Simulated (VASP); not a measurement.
# NaH (Fm-3m) in VASP: notebook, part 2 of 2

VASP 6.6.1. The steps go on from the part before.

### 3 Relaxation of cell and atoms, revPBE+D4, target pressure 2 GPa, at which the enthalpy is minimised

INCAR

```
SYSTEM = NaH
ALGO     = Normal         ! electronic algorithm
EDIFF    = 1E-7           ! SCF threshold, eV
EDIFFG   = -0.01          ! ionic threshold
ENCUT    = 500            ! plane-wave cutoff, eV
GGA      = RE             ! functional
GGA_COMPAT= .False.      
IBRION   = 2              ! ionic algorithm
ISIF     = 3              ! what is computed and relaxed
ISMEAR   = 0              ! smearing method
IVDW     = 13             ! dispersion correction
LASPH    = .True.         ! aspherical terms in the spheres
LCHARG   = .False.        ! write CHGCAR
LREAL    = .False.        ! projectors in reciprocal space
LWAVE    = .False.        ! write WAVECAR
NELM     = 120            ! most SCF steps
NELMIN   = 4            
NSW      = 80             ! ionic steps
PREC     = Accurate       ! precision mode
PSTRESS  = 20.0         
SIGMA    = 0.01           ! smearing width, eV
```

KPOINTS

```
k-points
0
Gamma
  7 7 7
  0 0 0
```

POSCAR

```
NaH
1.0
    0.0000000000      2.4400000000      2.4400000000
    2.4400000000      0.0000000000      2.4400000000
    2.4400000000      2.4400000000      0.0000000000
Na H
1 1
Direct
    0.0000000000      0.0000000000      0.0000000000
    0.5000000000      0.5000000000      0.5000000000
```

Potentials or basis: VASP PAW PBE potentials, release 64 (Na_pv, H).

Run with:

```bash
> cat potpaw_PBE.64/Na_pv/POTCAR potpaw_PBE.64/H/POTCAR > POTCAR
> mpirun -np 1 vasp_std > vasp.out
```

Run time: 27 s. Hardware: 1 thread of Intel Xeon Platinum 8259CL at 2.50GHz (Skylake/Cascade Lake), shared host; peak memory 0.15 GiB.

It converged, with:

| Quantity | Value |
| --- | --- |
| Free energy | -5.1889 eV |
| Relaxed volume | 13.08 Å³/atom |
| Relaxed cell | a = 3.332 Å, b = 3.332 Å, c = 3.332 Å, α = 60.00°, β = 60.00°, γ = 60.00° |
| Space group after relaxing (to 0.1 Å) | Fm-3m (No. 225) |
| Energy change on relaxing (the run minimises the enthalpy) | +5.8 meV/atom |
| Ionic steps | 4 |
| Pressure after relaxing | 2.0 GPa |
| Band gap on the k mesh | 4.57 eV (least direct gap 5.20 eV) |
| Dispersion energy per atom | -0.118 eV |

The path:
```tsv
step	energy change (eV)	largest force (eV/Å)	pressure (GPa)	volume (Å³)
1	0.0000	0.0000	-0.53	29.05
2	-0.0011	0.0000	0.17	28.10
3	0.0073	0.0000	1.61	26.54
4	0.0116	0.0000	2.03	26.15
```

Final structure:
```cif
data_structure
_symmetry_space_group_name_H-M 'P 1'
_symmetry_Int_Tables_number 1
_cell_length_a 3.3318
_cell_length_b 3.3318
_cell_length_c 3.3318
_cell_angle_alpha 60.000
_cell_angle_beta 60.000
_cell_angle_gamma 60.000
_cell_volume 26.15
loop_
_atom_site_label
_atom_site_type_symbol
_atom_site_fract_x
_atom_site_fract_y
_atom_site_fract_z
_atom_site_occupancy
Na1 Na 0.00000 0.00000 0.00000 1
H1 H 0.50000 0.50000 0.50000 1
```

Levels at points of the mesh, in eV from the valence-band top:
| k point | band 1 | band 2 | band 3 | band 4 | band 5 | band 6 | band 7 | band 8 |
| --- | --- | --- | --- | --- | --- | --- | --- | --- |
| (0.00, 0.00, 0.00) | -21.88 | -21.88 | -21.88 | -3.67 | 11.27 | 16.47 | 16.47 | 16.47 |

Caveat: the cell is relaxed towards a set pressure, so the run minimises the enthalpy, not the energy; the PAW data sets were made with another functional, which shifts forces and pressure a little; an odd mesh through Γ misses points on the zone boundary, where band edges can lie.

### 4 Relaxation of cell and atoms, revPBE+D4, target pressure 5 GPa, at which the enthalpy is minimised

INCAR

```
SYSTEM = NaH
  PREC = Accurate
  ENCUT = 500
  EDIFF = 1E-7
  ISMEAR = 0
  SIGMA = 0.01
  LREAL = .FALSE.
  LASPH = .TRUE.
  NELM = 120
  ALGO = Normal
  ISIF = 3
  LWAVE = .FALSE.
  LCHARG = .FALSE.
  GGA = RE
  IVDW = 13
  IBRION = 2
  NSW = 80
  EDIFFG = -0.01
  PSTRESS = 50.0
  GGA_COMPAT = .FALSE.
  NELMIN = 4
```

KPOINTS

```
Automatic mesh
0
G
  7 7 7
  0 0 0
```

POSCAR is that of step 3.

Potentials or basis: VASP PAW PBE potentials, release 64 (Na_pv, H).

Run with:

```bash
> cat potpaw_PBE.64/Na_pv/POTCAR potpaw_PBE.64/H/POTCAR > POTCAR
> mpirun -np 1 vasp_std > vasp.out
```

OUTCAR:

```text
SYSTEM = NaH
   PREC = Accurate
   ENCUT = 500
   EDIFF = 1E-7
   ISMEAR = 0
   LREAL = .FALSE.
   LASPH = .TRUE.
   NELM = 120
   ISIF = 3
   GGA = RE
   IVDW = 13
   IBRION = 2
   NSW = 80
   EDIFFG = -0.01
   PSTRESS = 50.0
   NELMIN = 4

 ion  position               nearest neighbor table
   1  0.000  0.000  0.000-
   2  0.500  0.500  0.500-

  LATTYP: Found a face centered cubic cell.
 ALAT       =     4.8800000000

  Lattice vectors:

 A1 = (   0.0000000000,   2.4400000000,   2.4400000000)
 A2 = (   2.4400000000,   0.0000000000,   2.4400000000)
 A3 = (   2.4400000000,   2.4400000000,   0.0000000000)

Analysis of symmetry for initial positions (statically):
=====================================================================
[... 163 lines left out ...]
 Free energy of the ion-electron system (eV)
  ---------------------------------------------------
  ext. energy  EPLUGINS =         0.00000000
  ---------------------------------------------------
  free energy    TOTEN  =        -4.98520766 eV

  energy without entropy =       -4.98520766  energy(sigma->0) =       -4.98520766

------------------------ aborting loop because EDIFF is reached ----------------------------------------

  DFT-D4 for vdW energy calculation

  Edisp (eV):   -0.21529
[... 117 lines left out ...]
--------------------------------------- Ionic step        4  -------------------------------------------

 number of electron       7.9999995 magnetization

 Free energy of the ion-electron system (eV)
  ---------------------------------------------------
  ext. energy  EPLUGINS =         0.00000000
  ---------------------------------------------------
  free energy    TOTEN  =        -4.88193193 eV

  energy without entropy =       -4.88193193  energy(sigma->0) =       -4.88193193

 E-fermi :  -0.4138     XC(G=0):  -8.1065

 val. band max:       -0.5388194907   @ k =  -0.2857   0.4286   0.1429
 cond. band min:       4.2188712054   @ k =  -0.4286   0.1429   0.0000
 fundamental gap:      4.7576906962
 Fermi energy:        -0.4137982018

 k-point     1 :       0.0000    0.0000    0.0000
  band No.  band energies     occupation
      1     -22.2686      2.00000
      2     -22.2686      2.00000
      3     -22.2686      2.00000
      4      -4.4702      2.00000
      5      11.6104      0.00000
      6      16.6509      0.00000
      7      16.6509      0.00000
      8      16.6509      0.00000
[... 244 lines left out ...]
  energy  without entropy=       -5.1397766832  energy(sigma->0) =       -5.13977668

  enthalpy is  TOTEN    =        -4.3943895208 eV   P V=        0.7453871624

 reached required accuracy - stopping structural energy minimisation
```

OSZICAR:

```text
N       E                     dE             d eps       ncg     rms          rms(c)
DAV:   1     0.170406668030E+02    0.17041E+02   -0.46485E+03   320   0.959E+02
DAV:   2    -0.499914473838E+01   -0.22040E+02   -0.22040E+02   360   0.132E+02
DAV:   3    -0.542248057484E+01   -0.42334E+00   -0.42334E+00   448   0.247E+01
[... 34 lines left out ...]
DAV:   3    -0.488247449267E+01    0.85749E-02   -0.14574E-02   320   0.260E+00    0.675E-02
DAV:   4    -0.488194321108E+01    0.53128E-03   -0.52181E-04   360   0.519E-01    0.677E-03
DAV:   5    -0.488193374040E+01    0.94707E-05   -0.80748E-06   408   0.590E-02    0.274E-03
DAV:   6    -0.488193186583E+01    0.18746E-05   -0.16183E-06   360   0.247E-02    0.579E-04
DAV:   7    -0.488193193200E+01   -0.66168E-07   -0.51715E-08   328   0.326E-03
   4 F= -.43943895E+01 E0= -.43943895E+01  d E =-.100579E+00
```

Run time: 22 s. Hardware: 1 thread of Intel Xeon Platinum 8259CL at 2.50GHz (Skylake/Cascade Lake), shared host; peak memory 0.15 GiB.

Results:

| Property | Result |
| --- | --- |
| Free energy | -5.1398 eV |
| Relaxed volume | 11.94 Å³/atom |
| Relaxed cell | a = 3.233 Å, b = 3.233 Å, c = 3.233 Å, α = 60.00°, β = 60.00°, γ = 60.00° |
| Space group after relaxing (to 0.1 Å) | Fm-3m (No. 225) |
| Energy change on relaxing (the run minimises the enthalpy) | +30.4 meV/atom |
| Ionic steps | 4 |
| Pressure after relaxing | 5.1 GPa |
| Band gap on the k mesh | 4.76 eV (least direct gap 5.42 eV) |
| Dispersion energy per atom | -0.129 eV |

Step by step:
```tsv
step	energy change (eV)	largest force (eV/Å)	pressure (GPa)	volume (Å³)
1	0.0000	0.0000	-0.53	29.05
2	0.0033	0.0000	1.15	27.00
3	0.0398	0.0000	3.96	24.63
4	0.0607	0.0000	5.10	23.88
```

Final structure:
```
CELL_PARAMETERS angstrom
0.00000 2.28576 2.28576
2.28576 0.00000 2.28576
2.28576 2.28576 0.00000
ATOMIC_POSITIONS crystal
Na 0.00000 0.00000 0.00000
H 0.50000 0.50000 0.50000
```

Levels at points of the mesh, in eV from the valence-band top:
```csv
k point,band 1,band 2,band 3,band 4,band 5,band 6,band 7,band 8
"(0.00, 0.00, 0.00)",-21.73,-21.73,-21.73,-3.93,12.15,17.19,17.19,17.19
```

Caveat: the cell is relaxed towards a set pressure, so the run minimises the enthalpy, not the energy; the volume moved by over 15 % at a fixed basis, so the end points are rough; the PAW data sets were made with another functional, which shifts forces and pressure a little; an odd mesh through Γ misses points on the zone boundary, where band edges can lie.

### 5 Relaxation of cell and atoms, revPBE+D4, target pressure 10 GPa, at which the enthalpy is minimised

INCAR

```
SYSTEM = NaH
PREC = Accurate ; ENCUT = 500
EDIFF = 1E-7 ; ISMEAR = 0
SIGMA = 0.01 ; LREAL = .False.
LASPH = .True. ; NELM = 120
ALGO = Normal ; ISIF = 3
LWAVE = .False. ; LCHARG = .False.
GGA = RE ; IVDW = 13
IBRION = 2 ; NSW = 80
EDIFFG = -0.01 ; PSTRESS = 100.0
GGA_COMPAT = .False. ; NELMIN = 4
```

KPOINTS

```
regular mesh
0
Gamma
  7 7 7
  0 0 0
```

POSCAR is that of step 4.

Run with:

```bash
> cat potpaw_PBE.64/Na_pv/POTCAR potpaw_PBE.64/H/POTCAR > POTCAR
> mpirun -np 1 vasp_std > vasp.out
```

Wall time 29 s (1 thread of Intel Xeon Platinum 8259CL at 2.50GHz (Skylake/Cascade Lake), shared host); peak memory 0.15 GiB.

The run converged. Its results:

```yaml
Free_energy: -5.0305 eV
Relaxed_volume: 10.75 Å³/atom
Relaxed_cell: a = 3.121 Å, b = 3.121 Å, c = 3.121 Å, α = 60.00°, β = 60.00°, γ = 60.00°
Space_group_after_relaxing_to_0.1_Å: Fm-3m (No. 225)
Energy_change_on_relaxing_the_run_minimises_the_enthalpy: +85.0 meV/atom
Ionic_steps: 5
Pressure_after_relaxing: 9.9 GPa
Band_gap_on_the_k_mesh: 4.99 eV (least direct gap 5.68 eV)
Dispersion_energy_per_atom: -0.145 eV
```

Step by step:
| step | energy change (eV) | largest force (eV/Å) | pressure (GPa) | volume (Å³) |
| --- | --- | --- | --- | --- |
| 1 | 0.0000 | 0.0000 | -0.53 | 29.05 |
| 2 | 0.0266 | 0.0000 | 3.16 | 25.22 |
| 3 | 0.1208 | 0.0000 | 7.86 | 22.38 |
| 4 | 0.1787 | 0.0000 | 10.26 | 21.35 |
| 5 | 0.1700 | 0.0000 | 9.89 | 21.49 |

Final structure:
```
CELL_PARAMETERS angstrom
0.00000 2.20677 2.20677
2.20677 0.00000 2.20677
2.20677 2.20677 0.00000
ATOMIC_POSITIONS crystal
Na 0.00000 0.00000 0.00000
H 0.50000 0.50000 0.50000
```

Levels at points of the mesh, in eV from the valence-band top:
```tsv
k point	band 1	band 2	band 3	band 4	band 5	band 6	band 7	band 8
(0.00, 0.00, 0.00)	-21.58	-21.58	-21.58	-4.25	13.24	18.06	18.06	18.06
```

Caveat: the cell is relaxed towards a set pressure, so the run minimises the enthalpy, not the energy; the volume moved by over 15 % at a fixed basis, so the end points are rough; the PAW data sets were made with another functional, which shifts forces and pressure a little; an odd mesh through Γ misses points on the zone boundary, where band edges can lie.

### 6 Overview

```csv
cell,gap on the mesh (eV),pressure (GPa)
relaxed,4.41,0.0
relaxed to 2 GPa,4.57,2.0
relaxed to 5 GPa,4.76,5.1
relaxed to 10 GPa,4.99,9.9
```

Alike in all rows: task relaxation of cell and atoms; level revPBE+D4; potentials or basis VASP PAW PBE potentials, release 64 (Na_pv, H); no spin polarisation; k mesh 7 × 7 × 7; cutoff (eV) 500; smearing gaussian 0.01 eV.

Caveats: the PAW data sets were made with another functional, which shifts forces and pressure a little; an odd mesh through Γ misses points on the zone boundary, where band edges can lie; the cell is relaxed towards a set pressure, so the run minimises the enthalpy, not the energy (at least some runs); the volume moved by over 15 % at a fixed basis, so the end points are rough (at least some runs).

Absolute energies hang on the potentials; compare differences alone.
